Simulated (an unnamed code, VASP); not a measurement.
# One calculation of TiO2, two programs

```
CELL_PARAMETERS angstrom
-1.92962 1.92962 4.85030
1.92962 -1.92962 4.85030
1.92962 1.92962 -4.85030
ATOMIC_POSITIONS crystal
Ti 0.00000 0.00000 0.00000
Ti 0.75000 0.25000 0.50000
O 0.20660 0.20660 0.00000
O 0.95660 0.45660 0.50000
O 0.54340 0.04340 0.50000
O 0.79340 0.79340 0.00000
```

Change from the starting cell: volume scaled by 1.06, crystal datasets.

Alike in both runs: task electric field gradients; functional LDA; k mesh 13 × 13 × 13; occupations fermi-dirac, width 0.08 eV; no spin polarisation.

|  | VASP | unnamed code |
| --- | --- | --- |
| version | VASP 6.6.1 | unnamed code |
| potentials or method | VASP PAW LDA potentials, release 64 (Ti_sv, O), cutoff 520 eV | all-electron PAW with datasets made for the crystal, scalar-relativistic |

|  | VASP | unnamed code | unnamed code less VASP |
| --- | --- | --- | --- |
| pressure (GPa) | -15.8 | -16.6 | -0.79 |
| traceless stress, the component that is largest in VASP (GPa) | 1.34 | 1.25 | -0.093 |
| rms of the force components (eV/Å) | 0.102 | 0.115 | +0.0130 |
| size of Vzz on the site where it differs most (V/Å²) | 17.2 | 18.2 | +0.99 |

LDA's correlation is that of Perdew and Zunger in VASP and of Perdew and Wang (1992) in the unnamed code. Atom by atom the forces differ by 0.013 eV/Å (rms over components). The unnamed code ran all-electron here, and VASP with PAW potentials.

Run times:

- unnamed code: 59 s of wall time on 2 threads of an Arm Neoverse V1, started by `dft run input.yaml --threads 2 --pin off --max-ram 8192MiB --backend cpu --events-out ev --progress --plain --runs-dir out`.

Each time is that of a single run on a host shared with other jobs, which can slow it. A run may also have computed things that aren't shown. The unnamed code was a development build.
